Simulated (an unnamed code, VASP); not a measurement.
Na in VASP and in the unnamed code

Contents of INCAR:

```
PREC = Accurate
ENCUT = 520
EDIFF = 1E-6
ISMEAR = 0
SIGMA = 0.15
LREAL = False
LASPH = True
NELM = 80
ALGO = Fast
ISIF = 2
LWAVE = False
LCHARG = False
GGA = CA
NBANDS = 14
```

KPOINTS

```
Automatic mesh
0
Gamma
  15 15 8
```

File POSCAR:

```
Na
1.0
    3.6209798977      0.0000000000      0.0000000000
   -1.8104899489      3.1358605780      0.0000000000
    0.0000000000      0.0000000000      5.8981745703
Na
2
Direct
    0.2689032601      0.6666666667      0.2007135646
    0.7310967399      0.3333333333      0.7992864354
```

Input for the unnamed code:

```yaml
crystal:
  lattice:
    - [3.6209798977, 0.0, 0.0]
    - [-1.8104899489, 3.135860578, 0.0]
    - [0.0, 0.0, 5.8981745703]
  atoms:
    - { symbol: Na, position: [0.2689032601, 0.6666666667, 0.2007135646] }
    - { symbol: Na, position: [0.7310967399, 0.3333333333, 0.7992864354] }
basis:
  ecutwfc: 520.0
kpoints:
  mp_grid: { grid: [15, 15, 8] }
hamiltonian:
  xc: lda
  pseudopotentials: { kind: paw }
scf:
  occupations: { method: gaussian, width: 0.15 }
output:
  forces: true
  stress: true
  eigenvalues: true
```

Change from the starting cell: mode 4 frozen in at -0.233 Å and mode 6 at -0.291 Å (largest displacements).

Alike in both runs: task single point; functional LDA; k mesh 15 × 15 × 8; occupations gaussian, width 0.15 eV; no spin polarisation.

```csv
,VASP,unnamed code
version,VASP 6.6.1,unnamed code
potentials or method,"VASP PAW LDA potentials, release 64 (Na_pv)","scalar-relativistic, plane waves, PAW"
plane-wave cutoff (eV),520,520
valence electrons in the cell,14,18
```

```csv
,VASP,unnamed code,unnamed code less VASP
gap on the k mesh at the Fermi level (eV),none,none,-
pressure (GPa),0.9,0.8,-0.08
"traceless stress, the component that is largest in VASP (GPa)",0.63,0.63,-0.002
rms of the force components (eV/Å),0.331,0.329,-0.0014
```

LDA's correlation is that of Perdew and Zunger in VASP and of Perdew and Wang (1992) in the unnamed code. Atom by atom the forces differ by 0.001 eV/Å (rms over components). A gap of «none» marks a metal or a gap that the smearing closes. VASP's potentials hold 14 valence electrons a cell and the unnamed code's 18, so a difference there can come from the potentials and not from the codes.

Run times:

- unnamed code: 72 s of wall time on 1 thread of an Arm Neoverse N1, started by `dft run input.yaml --threads 1 --pin off --max-ram 2048MiB --backend cpu --events-out ev --progress --plain --runs-dir out`.

Each time is that of a single run on a shared host, so it is rough. A run may also have computed things that aren't shown. The unnamed code was a development build. These times show the scale of the cost.
